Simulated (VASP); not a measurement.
A run of VASP 6.6.1:

INCAR

```
ALGO     = Fast           # electronic algorithm
EDIFF    = 1E-6           # SCF threshold, eV
ENCUT    = 520            # plane-wave cutoff, eV
GGA      = CA             # functional
ISIF     = 2              # what is computed and relaxed
ISMEAR   = -1             # smearing method
LASPH    = T              # aspherical terms in the spheres
LCHARG   = T              # write CHGCAR
LELF     = T              # ELF
LREAL    = F              # projectors in reciprocal space
LVHAR    = T            
LWAVE    = F              # write WAVECAR
NBANDS   = 44             # bands
NELM     = 100            # most SCF steps
PREC     = Accurate       # precision mode
SIGMA    = 0.0119         # smearing width, eV
```

Contents of KPOINTS:

```
k-points
0
Gamma
  5 6 4
```

The input POSCAR:

```
KHO
1.0
    5.9902308300      0.0000000000      0.0000000000
    0.0000000000      4.0002524000      0.0000000000
   -2.7263211800      0.0000000000      7.3465518200
K H O
4 4 4
Direct
    0.7640000000      0.2570000000      0.0590000000
    0.7360000000      0.7570000000      0.4410000000
    0.2360000000      0.7430000000      0.9410000000
    0.2640000000      0.2430000000      0.5590000000
    0.3060000000      0.1390000000      0.2370000000
    0.1940000000      0.6390000000      0.2630000000
    0.6940000000      0.8610000000      0.7630000000
    0.8060000000      0.3610000000      0.7370000000
    0.4450000000      0.2640000000      0.2110000000
    0.0550000000      0.7640000000      0.2890000000
    0.5550000000      0.7360000000      0.7890000000
    0.9450000000      0.2360000000      0.7110000000
```

Potentials or basis: VASP PAW LDA potentials, release 64 (K_sv, H, O).

Command:

```console
$ cat potpaw_LDA.64/K_sv/POTCAR potpaw_LDA.64/H/POTCAR potpaw_LDA.64/O/POTCAR > POTCAR
$ mpirun -np 1 vasp_std > vasp.out
```

Hardware: 1 thread of Intel(R) Xeon(R) Platinum 8488C (Sapphire Rapids), with other jobs on the host.

Q: How long does it take, and how much memory?

A: Run time: 11 min on 1 thread of Intel(R) Xeon(R) Platinum 8488C (Sapphire Rapids), with other jobs on the host, peak memory 0.38 GiB. Counts: scf iterations 25, k points 44.
